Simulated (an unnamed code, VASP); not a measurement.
CdCu3Mo in VASP and in the unnamed code

The input INCAR:

```
SYSTEM = CdCu3Mo
ALGO = Normal
EDIFF = 1E-6
EDIFFG = -0.08
ENCUT = 600
GGA = PE
IBRION = 2
ISIF = 3
ISMEAR = 0
LASPH = .TRUE.
LCHARG = .FALSE.
LREAL = .FALSE.
LWAVE = .FALSE.
NELM = 100
NSW = 36
PREC = Accurate
SIGMA = 0.2
```

The input KPOINTS:

```
k-points
0
G
  4 4 4
  0 0 0
```

The input POSCAR:

```
CdCu3Mo
1.0
    4.3643612400      0.0000000000      0.0000000000
    0.0000000000      4.3643612400      0.0000000000
    0.0000000000      0.0000000000      4.4499341600
Cd Cu Mo
1 3 1
Direct
    0.0000000000      0.0000000000      0.5000000000
    0.0000000000      0.5000000000      0.0000000000
    0.5000000000      0.0000000000      0.0000000000
    0.5000000000      0.5000000000      0.5000000000
    0.5000000000      0.5000000000      0.0000000000
```

Input for the unnamed code:

```yaml
crystal:
  lattice:
    - [4.36436124, 0.0, 0.0]
    - [0.0, 4.36436124, 0.0]
    - [0.0, 0.0, 4.44993416]
  atoms:
    - { symbol: Cd, position: [0.0, 0.0, 0.5] }
    - { symbol: Cu, position: [0.0, 0.5, 0.0] }
    - { symbol: Cu, position: [0.5, 0.0, 0.0] }
    - { symbol: Cu, position: [0.5, 0.5, 0.5] }
    - { symbol: Mo, position: [0.5, 0.5, 0.0] }
basis:
  ecutwfc: 420
kpoints:
  mp_grid: { grid: [4, 4, 4] }
hamiltonian:
  xc: pbe
scf:
  occupations: { method: gaussian, width: 0.2 }
  lower_state_search: "off"
output:
  forces: true
  stress: true
  eigenvalues: true
relax:
  adjacent_minimum: "off"
  f_tol: 0.08
  max_steps: 16
  cell: { stress_tol: 0.8 }
```

Alike in both runs: task relaxation of cell and atoms; functional PBE; k mesh 4 × 4 × 4; occupations gaussian, width 0.2 eV; no spin polarisation.

|  | VASP | unnamed code |
| --- | --- | --- |
| version | VASP 6.6.1 | unnamed code |
| potentials or method | VASP PAW PBE potentials, release 64 (Cd, Cu, Mo_sv), cutoff 600 eV | scalar-relativistic, plane waves, PAW |
| valence electrons in the cell | 59 | 91 |

|  | VASP | unnamed code | unnamed code less VASP |
| --- | --- | --- | --- |
| gap on the k mesh at the Fermi level, each at its own relaxed structure (eV) | none | none | - |
| relaxed volume (Å³/atom) | 20.87 | 20.74 | -0.132 |
| relaxed cell length with the largest relative difference (Å) | 4.726 | 4.699 | -0.0264 |

A gap of «none» marks a metal or a gap that the smearing closes. VASP's potentials hold 59 valence electrons a cell and the unnamed code's 91, so a difference there can come from the potentials and not from the codes.

Noted on VASP's run: the volume moved by over 15 %.

Run times:

|  | VASP | unnamed code |
| --- | --- | --- |
| wall time | not given | 75 s |
| run on | 1 core | 1 thread |
| processor | Intel Xeon 6975P-C | Intel Xeon at 2.5 GHz (Skylake/Cascade Lake) |
| launch command | `mpirun -np 1 vasp_std > vasp.out` | `dft run input.yaml --threads 1 --pin off --max-ram 2560MiB --backend cpu --events-out ev --progress --plain --runs-dir out` |

Each time is that of a single run on a host shared with other jobs, which can slow it. The unnamed code's time covers its whole relaxation, of 5 steps. The unnamed code was a development build.
